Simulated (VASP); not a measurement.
# CmTlS2 (R-3m) in VASP: a series of runs

The runs below take CmTlS2 through single point, relaxation of shape and atoms at fixed volume, with PBE+U.

All numbers are computed with VASP 6.6.1; they aren't measurements. Logs are shortened: lines on timing, memory, paths and dates and some standing lists are left out, and cuts for length are marked.

## (1) The cell of the first run

Symmetry: R-3m, No. 166, trigonal system. The conventional cell has a = 4.140 Å, b = 4.140 Å, c = 22.585 Å, α = 90.00°, β = 90.00°, γ = 120.00°. Within 4.5 Å of Tl (site symmetry -3m) lie 6 S at 3.28 Å and 6 Tl at 4.14 Å and 6 Cm at 4.46 Å. Cm (site symmetry -3m) has 6 S at 2.83 Å within 3.7 Å. S (site symmetry 3m) has 3 Cm at 2.83 Å and 3 Tl at 3.28 Å within 3.7 Å.

## (2) Single point, PBE+U, collinear spin

The input, INCAR:

```
PREC = Accurate
ENCUT = 520
EDIFF = 1E-7
ISMEAR = 0
SIGMA = 0.05
LREAL = False
LASPH = True
NELM = 150
ALGO = Normal
ISIF = 2
LWAVE = False
LCHARG = False
ISPIN = 2
MAGMOM = 0 7.43 0 0
LORBIT = 11
LMAXMIX = 6
LDAU = True
LDAUTYPE = 2
LDAUL = -1 3 -1
LDAUU = 0 4 0
LDAUJ = 0 0 0
LDAUPRINT = 1
GGA = PE
NBANDS = 34
```

The input, KPOINTS:

```
regular mesh
0
Gamma
  6 6 6
```

The input, POSCAR:

```
CmTlS2
1.0
    2.0702139420      1.1952385767      7.5281917481
   -2.0702139420      1.1952385767      7.5281917481
    0.0000000000     -2.3904771534      7.5281917481
Tl Cm S
1 1 2
Direct
    0.5000000000      0.5000000000      0.5000000000
    0.0000000000      0.0000000000      0.0000000000
    0.2660162895      0.2660162895      0.2660162895
    0.7339837105      0.7339837105      0.7339837105
```

Potentials or basis: VASP PAW PBE potentials, release 64 (Tl_d, Cm, S).

The run is started by

```bash
cat potpaw_PBE.64/Tl_d/POTCAR potpaw_PBE.64/Cm/POTCAR potpaw_PBE.64/S/POTCAR > POTCAR
mpirun -np 1 vasp_std > vasp.out
```

OUTCAR:

```text
PREC = Accurate
   ENCUT = 520
   EDIFF = 1E-7
   ISMEAR = 0
   LREAL = False
   LASPH = True
   NELM = 150
   ISIF = 2
   ISPIN = 2
   LORBIT = 11
   GGA = PE

 ion  position               nearest neighbor table
   1  0.500  0.500  0.500-   3 3.28   3 3.28   4 3.28   4 3.28   3 3.28   4 3.28
   2  0.000  0.000  0.000-   4 2.83   4 2.83   3 2.83   3 2.83   4 2.83   3 2.83
   3  0.266  0.266  0.266-   2 2.83   2 2.83   2 2.83   1 3.28   1 3.28   1 3.28
   4  0.734  0.734  0.734-   2 2.83   2 2.83   2 2.83   1 3.28   1 3.28   1 3.28

  LATTYP: Found a trigonal (rhomboedric) cell.
 ALAT       =     7.8986107650
 COS(alpha) =     0.8626087648

  Lattice vectors:

 A1 = (   2.0702139420,   1.1952385767,   7.5281917481)
 A2 = (  -2.0702139420,   1.1952385767,   7.5281917481)
 A3 = (   0.0000000000,  -2.3904771534,   7.5281917481)

Analysis of symmetry for initial positions (statically):
=====================================================================
 Subroutine PRICEL returns:
 Original cell was already a primitive cell.

 Routine SETGRP: Setting up the symmetry group for a
 trigonal (rhombohedral) supercell.

 Subroutine GETGRP returns: Found 12 space group operations
 (whereof 12 operations were pure point group operations)
 out of a pool of 12 trial point group operations.

The static configuration has the point symmetry D_3d.

Analysis of symmetry for dynamics (positions and initial velocities):
=====================================================================
 Subroutine PRICEL returns:
 Original cell was already a primitive cell.

 Routine SETGRP: Setting up the symmetry group for a
 trigonal (rhombohedral) supercell.

 Subroutine GETGRP returns: Found 12 space group operations
 (whereof 12 operations were pure point group operations)
 out of a pool of 12 trial point group operations.

The dynamic configuration has the point symmetry D_3d.

Analysis of structural, dynamic, and magnetic symmetry:
=====================================================================
 Subroutine PRICEL returns:
 Original cell was already a primitive cell.

 Routine SETGRP: Setting up the symmetry group for a
 trigonal (rhombohedral) supercell.

 Subroutine GETGRP returns: Found 12 space group operations
 (whereof 12 operations were pure point group operations)
 out of a pool of 12 trial point group operations.

The overall configuration has the point symmetry D_3d.

 Subroutine INISYM returns: Found 12 space group operations
 (whereof 12 operations are pure point group operations),
 and found     1 'primitive' translations

----------------------------------------------------------------------------------------

                                     Primitive cell

  volume of cell :     111.7665

  direct lattice vectors                    reciprocal lattice vectors
     2.070213942  1.195238577  7.528191748     0.241520932  0.139442175  0.044278008
    -2.070213942  1.195238577  7.528191748    -0.241520932  0.139442175  0.044278008
[... 132 lines left out ...]

 onsite density matrix

spin component  1

  0.9945 -0.0000  0.0000 -0.0036  0.0000 -0.0000  0.0000
 -0.0000  0.9940  0.0000  0.0000  0.0003 -0.0000  0.0000
  0.0000  0.0000  0.9918 -0.0000  0.0000  0.0003 -0.0000
 -0.0036  0.0000 -0.0000  0.9933 -0.0000  0.0000 -0.0000
  0.0000  0.0003  0.0000 -0.0000  0.9918  0.0000  0.0000
 -0.0000 -0.0000  0.0003  0.0000  0.0000  0.9940 -0.0000
  0.0000  0.0000 -0.0000 -0.0000  0.0000 -0.0000  0.9912

spin component  2

  0.0182 -0.0000  0.0000 -0.0147 -0.0000 -0.0000  0.0000
 -0.0000  0.0194  0.0000  0.0000  0.0043 -0.0000  0.0000
  0.0000  0.0000  0.0075 -0.0000 -0.0000  0.0043 -0.0000
 -0.0147  0.0000 -0.0000  0.0124  0.0000  0.0000  0.0000
 -0.0000  0.0043 -0.0000  0.0000  0.0075  0.0000  0.0000
 -0.0000 -0.0000  0.0043  0.0000  0.0000  0.0194  0.0000
  0.0000  0.0000 -0.0000  0.0000  0.0000  0.0000  0.0073

 occupancies and eigenvectors

  o =  0.0004  v =  0.0000  0.0000  0.0000  0.0000  0.0000  0.0000  0.0000  0.6348  0.0000 -0.0000  0.7727  0.0000 -0.0000 -0.0000      0.0000  0.0000  0.0000  0.0000  0.0000  0.0000  0.0000  0.0000  0.0000  0.0000  0.0000  0.0000  0.0000  0.0000
  o =  0.0061  v =  0.0000  0.0000  0.0000  0.0000  0.0000  0.0000  0.0000  0.0000  0.3100 -0.0000 -0.0000 -0.9507  0.0000  0.0000      0.0000  0.0000  0.0000  0.0000  0.0000  0.0000  0.0000  0.0000  0.0000  0.0000  0.0000  0.0000  0.0000  0.0000
  o =  0.0061  v =  0.0000  0.0000  0.0000  0.0000  0.0000  0.0000  0.0000  0.0000 -0.0000 -0.9507 -0.0000  0.0000  0.3100 -0.0000      0.0000  0.0000  0.0000  0.0000  0.0000  0.0000  0.0000  0.0000  0.0000  0.0000  0.0000  0.0000  0.0000  0.0000
  o =  0.0073  v =  0.0000  0.0000  0.0000  0.0000  0.0000  0.0000  0.0000  0.0000 -0.0000 -0.0000 -0.0000  0.0000  0.0000  1.0000      0.0000  0.0000  0.0000  0.0000  0.0000  0.0000  0.0000  0.0000  0.0000  0.0000  0.0000  0.0000  0.0000  0.0000
  o =  0.0208  v =  0.0000  0.0000  0.0000  0.0000  0.0000  0.0000  0.0000 -0.0000  0.9507 -0.0000 -0.0000  0.3100 -0.0000  0.0000      0.0000  0.0000  0.0000  0.0000  0.0000  0.0000  0.0000  0.0000  0.0000  0.0000  0.0000  0.0000  0.0000  0.0000
  o =  0.0208  v =  0.0000  0.0000  0.0000  0.0000  0.0000  0.0000  0.0000  0.0000  0.0000  0.3100 -0.0000  0.0000  0.9507  0.0000      0.0000  0.0000  0.0000  0.0000  0.0000  0.0000  0.0000  0.0000  0.0000  0.0000  0.0000  0.0000  0.0000  0.0000
  o =  0.0303  v =  0.0000  0.0000  0.0000  0.0000  0.0000  0.0000  0.0000 -0.7727 -0.0000 -0.0000  0.6348  0.0000  0.0000  0.0000      0.0000  0.0000  0.0000  0.0000  0.0000  0.0000  0.0000  0.0000  0.0000  0.0000  0.0000  0.0000  0.0000  0.0000
  o =  0.9902  v =  0.6436  0.0000 -0.0000  0.7654 -0.0000 -0.0000 -0.0000  0.0000  0.0000  0.0000  0.0000  0.0000  0.0000  0.0000      0.0000  0.0000  0.0000  0.0000  0.0000  0.0000  0.0000  0.0000  0.0000  0.0000  0.0000  0.0000  0.0000  0.0000
  o =  0.9912  v =  0.0000  0.0000  0.0000  0.0000 -0.0000  0.0000  1.0000  0.0000  0.0000  0.0000  0.0000  0.0000  0.0000  0.0000      0.0000  0.0000  0.0000  0.0000  0.0000  0.0000  0.0000  0.0000  0.0000  0.0000  0.0000  0.0000  0.0000  0.0000
  o =  0.9917  v =  0.0000  0.1437  0.0000  0.0000 -0.9896 -0.0000 -0.0000  0.0000  0.0000  0.0000  0.0000  0.0000  0.0000  0.0000      0.0000  0.0000  0.0000  0.0000  0.0000  0.0000  0.0000  0.0000  0.0000  0.0000  0.0000  0.0000  0.0000  0.0000
  o =  0.9917  v =  0.0000 -0.0000  0.9896  0.0000  0.0000 -0.1437  0.0000  0.0000  0.0000  0.0000  0.0000  0.0000  0.0000  0.0000      0.0000  0.0000  0.0000  0.0000  0.0000  0.0000  0.0000  0.0000  0.0000  0.0000  0.0000  0.0000  0.0000  0.0000
  o =  0.9941  v =  0.0000 -0.9896  0.0000  0.0000 -0.1437  0.0000 -0.0000  0.0000  0.0000  0.0000  0.0000  0.0000  0.0000  0.0000      0.0000  0.0000  0.0000  0.0000  0.0000  0.0000  0.0000  0.0000  0.0000  0.0000  0.0000  0.0000  0.0000  0.0000
  o =  0.9941  v =  0.0000  0.0000  0.1437  0.0000  0.0000  0.9896  0.0000  0.0000  0.0000  0.0000  0.0000  0.0000  0.0000  0.0000      0.0000  0.0000  0.0000  0.0000  0.0000  0.0000  0.0000  0.0000  0.0000  0.0000  0.0000  0.0000  0.0000  0.0000
  o =  0.9976  v = -0.7654  0.0000 -0.0000  0.6436  0.0000  0.0000 -0.0000  0.0000  0.0000  0.0000  0.0000  0.0000  0.0000  0.0000      0.0000  0.0000  0.0000  0.0000  0.0000  0.0000  0.0000  0.0000  0.0000  0.0000  0.0000  0.0000  0.0000  0.0000

 number of electron      43.0000003 magnetization       7.0001825

 Free energy of the ion-electron system (eV)
  ---------------------------------------------------
  ext. energy  EPLUGINS =         0.00000000
  ---------------------------------------------------
  free energy    TOTEN  =       -33.28983118 eV

  energy without entropy =      -33.28983118  energy(sigma->0) =      -33.28983118

 E-fermi :   5.6493     XC(G=0):  -9.4375

 val. band max:        5.3701265290   @ k =   0.5000   0.5000   0.5000
 cond. band min:       6.6546223718   @ k =   0.5000   0.5000   0.0000
 fundamental gap:      1.2844958427
 Fermi energy:         5.6493002635

 spin component 1

 k-point     1 :       0.0000    0.0000    0.0000
  band No.  band energies     occupation
      1     -46.5290      1.00000
      2     -16.4316      1.00000
      3     -16.2176      1.00000
      4     -16.2176      1.00000
      5      -7.2213      1.00000
      6      -6.2921      1.00000
[... 1721 lines left out ...]
     32      12.5102      0.00000
     33      12.8244      0.00000

 [... further k-points ...]

 [bands above 33 left out]

------------------------ aborting loop because EDIFF is reached ----------------------------------------

  FORCE on cell =-STRESS in cart. coord.  units (eV):
  Direction    XX          YY          ZZ          XY          YZ          ZX
  --------------------------------------------------------------------------------------
  -------------------------------------------------------------------------------------
  Total       -0.0441973     -0.0441973     -0.0717431     -0.0000000      0.0000000      0.0000000
  in kB       -0.6335704     -0.6335704     -1.0284403     -0.0000000      0.0000000      0.0000000
  external PRESSURE =      -0.7651937 kB  Pullay stress =       0.0000000 kB

 VOLUME and BASIS-vectors are now :
 -----------------------------------------------------------------------------
  energy-cutoff  :      520.00
  volume of cell :      111.77
      direct lattice vectors                 reciprocal lattice vectors
     2.070213942  1.195238577  7.528191748     0.241520932  0.139442175  0.044278008
    -2.070213942  1.195238577  7.528191748    -0.241520932  0.139442175  0.044278008
     0.000000000 -2.390477153  7.528191748     0.000000000 -0.278884350  0.044278008

 POSITION                                       TOTAL-FORCE (eV/Angst)
 -----------------------------------------------------------------------------------
      0.00000      0.00000     11.29229         0.000000      0.000000      0.000000
      0.00000      0.00000      0.00000         0.000000      0.000000      0.000000
      0.00000      0.00000      6.00786         0.000000     -0.000000      0.000785
      0.00000      0.00000     16.57671         0.000000     -0.000000     -0.000785
 -----------------------------------------------------------------------------------
    total drift:                               -0.000000     -0.000000      0.000000

  FREE ENERGIE OF THE ION-ELECTRON SYSTEM (eV)
  ---------------------------------------------------
  free  energy   TOTEN  =       -33.2898311800 eV

  energy  without entropy=      -33.2898311800  energy(sigma->0) =      -33.28983118

 total charge

# of ion       s       p       d       f       tot
--------------------------------------------------
    1        1.303   0.157   9.666   0.000  11.127
    2        2.151   6.273   0.634   7.024  16.082
    3        1.332   2.411   0.000   0.000   3.743
    4        1.332   2.411   0.000   0.000   3.743
--------------------------------------------------
tot          6.118  11.253  10.300   7.024  34.695

 magnetization (x)

# of ion       s       p       d       f       tot
--------------------------------------------------
    1       -0.003  -0.001   0.000   0.000  -0.003
    2        0.023  -0.105   0.100   6.845   6.863
    3       -0.003  -0.038   0.000   0.000  -0.041
    4       -0.003  -0.038   0.000   0.000  -0.041
--------------------------------------------------
tot          0.014  -0.181   0.100   6.845   6.778
```

Run time: 36 min. Hardware: 1 thread of AMD EPYC 7R43 (Zen 3), shared host; peak memory 0.73 GiB.

Results:

```
Free energy                                           : -33.2898 eV
Pressure                                              : -0.1 GPa
Band gap on the k mesh                                : 1.28 eV (least direct gap 1.73 eV)
Net moment                                            : 7.00 μB per cell
Site moments                                          : Tl -0.00; Cm +6.86; S -0.04 μB
Valence electrons inside the program's atomic spheres : Tl 11.13; Cm 16.08; S 3.74
```

Levels at points of the mesh, in eV from the valence-band top:
Spin up:
| k point | band 23 | band 24 | band 25 | band 26 | band 27 | band 28 |
| --- | --- | --- | --- | --- | --- | --- |
| (0.00, 0.00, 0.00) | -1.56 | -0.90 | -0.90 | 2.32 | 2.32 | 2.46 |
| (0.50, 0.00, 0.00) | -2.36 | -1.42 | -0.76 | 1.36 | 1.91 | 3.04 |
| (0.50, 0.50, 0.00) | -2.43 | -2.02 | -1.65 | 1.28 | 1.63 | 4.05 |
| (0.50, 0.50, 0.50) | -0.83 | -0.83 | 0.00 | 1.73 | 2.29 | 2.29 |
Spin down:
```tsv
k point	band 14	band 15	band 16	band 17	band 18	band 19	band 20	band 21	band 22	band 23
(0.00, 0.00, 0.00)	-2.64	-2.34	-2.20	-1.47	-1.47	2.88	3.20	3.20	3.33	3.33
(0.50, 0.00, 0.00)	-3.12	-2.62	-2.26	-1.71	-1.01	1.96	2.17	2.92	3.02	3.15
(0.50, 0.50, 0.00)	-2.81	-2.45	-2.36	-2.29	-1.92	1.55	2.00	2.91	2.99	3.21
(0.50, 0.50, 0.50)	-2.67	-2.67	-1.41	-1.41	-0.50	2.06	2.90	3.22	3.22	3.26
```

Eigenvalues of the final occupation matrices:
```
    site  spin  trace                         eigenvalues
site 2 f     1   6.95  0.99 0.99 0.99 0.99 0.99 0.99 1.00
site 2 f     2   0.09  0.00 0.01 0.01 0.01 0.02 0.02 0.03
```

Caveat: the magnetic or orbital state may not be the lowest; spin-orbit coupling is left out, which moves the levels of the heavy elements. A k mesh can miss the band edges.

## (3) Relaxation of shape and atoms at fixed volume, PBE+U, collinear spin (30.43 Å³/atom)

This run uses another cell than the first one, of 30.43 Å³/atom.

The input, INCAR:

```
SYSTEM = CmTlS2
PREC = Accurate ; ENCUT = 500
EDIFF = 1E-7 ; ISMEAR = 0
SIGMA = 0.05 ; LREAL = .False.
LASPH = .True. ; NELM = 200
ALGO = Normal ; ISIF = 4
LWAVE = .False. ; LCHARG = .False.
ISPIN = 2 ; MAGMOM = 0 7.46 -0.04 -0.04
LORBIT = 11 ; LMAXMIX = 6
LDAU = .True. ; LDAUTYPE = 2
LDAUL = -1 3 -1 ; LDAUU = 0 4 0
LDAUJ = 0 0 0 ; LDAUPRINT = 1
GGA = PE ; IBRION = 2
NSW = 60 ; EDIFFG = -0.01
GGA_COMPAT = .False. ; NELMIN = 4
```

The input, KPOINTS:

```
Automatic mesh
0
Gamma
  6 6 6
  0 0 0
```

The input, POSCAR:

```
CmTlS2
1.0
    2.1264444008      1.2277032472      7.7719678192
   -2.1264444008      1.2277032472      7.7719678192
    0.0000000000     -2.4554064945      7.7719678192
Tl Cm S
1 1 2
Direct
    0.5000000000      0.5000000000      0.5000000000
    0.0000000000      0.0000000000      0.0000000000
    0.2694573478      0.2694573478      0.2694573478
    0.7305426522      0.7305426522      0.7305426522
```

Potentials or basis: VASP PAW PBE potentials, release 64 (Tl_d, Cm, S).

The run is started by

```bash
cat potpaw_PBE.64/Tl_d/POTCAR potpaw_PBE.64/Cm/POTCAR potpaw_PBE.64/S/POTCAR > POTCAR
mpirun -np 1 vasp_std > vasp.out
```

It took 1.8 h on 1 thread of Intel Xeon 8259CL, shared host; peak memory 0.84 GiB.

Results (log left out):

```
Free energy                                           : -33.1905 eV
Energy gained by relaxing                             : 0.5 meV/atom
Ionic steps                                           : 4
Pressure after relaxing                               : -3.0 GPa
Band gap on the k mesh                                : 1.54 eV (least direct gap 1.77 eV)
Net moment                                            : 7.00 μB per cell
Site moments                                          : Tl -0.00; Cm +6.86; S -0.04 μB
Valence electrons inside the program's atomic spheres : Tl 11.10; Cm 16.01; S 3.73
```

Forces on the atoms (eV/Å):
```
Tl   0.000  0.000  0.000
Cm   0.000  0.000  0.000
S    0.000  0.000 -0.003
S    0.000  0.000  0.003
```

The path:
| step | energy change (eV) | largest force (eV/Å) | pressure (GPa) | volume (Å³) |
| --- | --- | --- | --- | --- |
| 1 | 0.0000 | 0.1149 | -2.82 | 121.74 |
| 2 | -0.0011 | 0.0797 | -2.88 | 121.74 |
| 3 | -0.0021 | 0.0141 | -3.06 | 121.74 |
| 4 | -0.0021 | 0.0026 | -3.02 | 121.74 |

Final structure:
```xyz
4
Lattice="2.1242 1.2264 7.7882 -2.1242 1.2264 7.7882 0.0000 -2.4529 7.7882" Properties=species:S:1:pos:R:3 pbc="T T T"
Tl    0.0000    0.0000   11.6822
Cm    0.0000    0.0000    0.0000
S     0.0000    0.0000    6.2779
S     0.0000    0.0000   17.0866
```

Levels at points of the mesh, in eV from the valence-band top:
Spin up:
```csv
k point,band 22,band 23,band 24,band 25,band 26,band 27,band 28,band 29
"(0.00, 0.00, 0.00)",-2.42,-1.29,-0.65,-0.65,2.58,2.58,2.61,3.34
"(0.50, 0.00, 0.00)",-2.33,-2.09,-1.19,-0.69,1.75,1.82,3.04,3.77
"(0.50, 0.50, 0.00)",-2.22,-2.00,-1.64,-1.35,1.58,1.67,4.00,4.10
"(0.50, 0.50, 0.50)",-2.50,-0.60,-0.60,0.00,1.77,2.55,2.55,3.47
```
Spin down:
```
           k point  band 16  band 17  band 18  band 19  band 20  band 21
(0.00, 0.00, 0.00)    -1.80    -1.13    -1.13     3.10     3.35     3.35
(0.50, 0.00, 0.00)    -2.00    -1.42    -0.93     1.89     2.52     3.12
(0.50, 0.50, 0.00)    -1.92    -1.88    -1.57     1.54     2.40     3.04
(0.50, 0.50, 0.50)    -1.09    -1.09    -0.45     2.07     3.11     3.37
```

Eigenvalues of the final occupation matrices:
```csv
site,spin,trace,eigenvalues
site 2 f,1,6.95,0.99 0.99 0.99 0.99 0.99 0.99 1.00
site 2 f,2,0.08,0.00 0.01 0.01 0.01 0.02 0.02 0.03
```

Caveat: the magnetic or orbital state may not be the lowest; spin-orbit coupling is left out, which moves the levels of the heavy elements. A k mesh can miss the band edges.
